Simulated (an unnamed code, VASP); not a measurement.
**Two plane-wave programs on Ti**

Contents of INCAR:

```
ALGO = All ; EDIFF = 1E-6
ENCUT = 550 ; GGA_COMPAT = F
ISEARCH = 1 ; ISIF = 2
ISMEAR = -1 ; KPAR = 4
LASPH = T ; LCHARG = F
LREAL = F ; LWAVE = F
NBANDS = 25 ; NELM = 300
PREC = Accurate ; SIGMA = 0.05
```

File KPOINTS:

```
k-points
0
Gamma
  7 7 9
```

Contents of POSCAR:

```
Ti
1.0
    4.5673748306      0.0000000000      0.0000000000
   -2.2836874153      3.9554626319      0.0000000000
    0.0000000000      0.0000000000      2.8262442700
Ti
3
Direct
    0.6666666667      0.3333333333      0.5000000000
    0.3333333333      0.6666666667      0.5000000000
    0.0000000000      0.0000000000      0.0000000000
```

File input.yaml:

```yaml
crystal:
  lattice:
    - [4.5673748306, 0.0, 0.0]
    - [-2.2836874153, 3.9554626319, 0.0]
    - [0.0, 0.0, 2.82624427]
  atoms:
    - { symbol: Ti, position: [0.6666666667, 0.3333333333, 0.5] }
    - { symbol: Ti, position: [0.3333333333, 0.6666666667, 0.5] }
    - { symbol: Ti, position: [0.0, 0.0, 0.0] }
hamiltonian:
  xc: lda
  pseudopotentials: { kind: paw }
kpoints:
  mp_grid: { grid: [7, 7, 9] }
  band_path:
    path:
      - [[0.0, 0.0, 0.0], [0.5, 0.0, 0.0], [0.3333333333, 0.3333333333, 0.0], [0.0, 0.0, 0.0], [0.0, 0.0, 0.5], [0.5, 0.0, 0.5], [0.3333333333, 0.3333333333, 0.5], [0.0, 0.0, 0.5]]
      - [[0.5, 0.0, 0.5], [0.5, 0.0, 0.0]]
      - [[0.3333333333, 0.3333333333, 0.0], [0.3333333333, 0.3333333333, 0.5]]
    npoints: 14
scf:
  occupations: { method: fermi_dirac, width: 0.05 }
  n_extra_bands: 7
output:
  forces: true
  stress: true
  eigenvalues: true
  fatbands: false
```

Alike in both runs: functional LDA; k mesh 7 × 7 × 9; occupations fermi-dirac, width 0.05 eV; no spin polarisation.

|  | VASP | unnamed code |
| --- | --- | --- |
| version | VASP 6.6.1 | unnamed code |
| potentials or method | VASP PAW LDA potentials, release 64 (Ti_sv) | unnamed-code PAW |
| plane-wave cutoff (eV) | 550 | 420 |
| valence electrons in the cell | 36 | 36 |
| task | single point | band structure |

The unnamed code gave:

```
gap on the k mesh at the Fermi level (eV)                     : none
pressure (GPa)                                                : -8.0
traceless stress, the component that is largest in VASP (GPa) : 0.31
```

Question: Which values does VASP return?

Answer: gap on the k mesh at the Fermi level (eV): none; pressure (GPa): -8.1; traceless stress, the component that is largest in VASP (GPa): 0.31.

LDA's correlation is that of Perdew and Zunger in VASP and of Perdew and Wang (1992) in the unnamed code. A gap of «none» marks a metal or a gap that the smearing closes.

Cost of the runs:

- unnamed code: 4.1 s of wall time on 1 thread of an Intel Xeon at 2.3 GHz, started by `dft run input.yaml --threads 1 --pin off --max-ram 3584MiB --backend cpu --events-out ev --progress --plain --runs-dir out`.

Each run was timed once on a shared host, so it is rough. A time includes anything else that the run computed. The unnamed code was a development build.
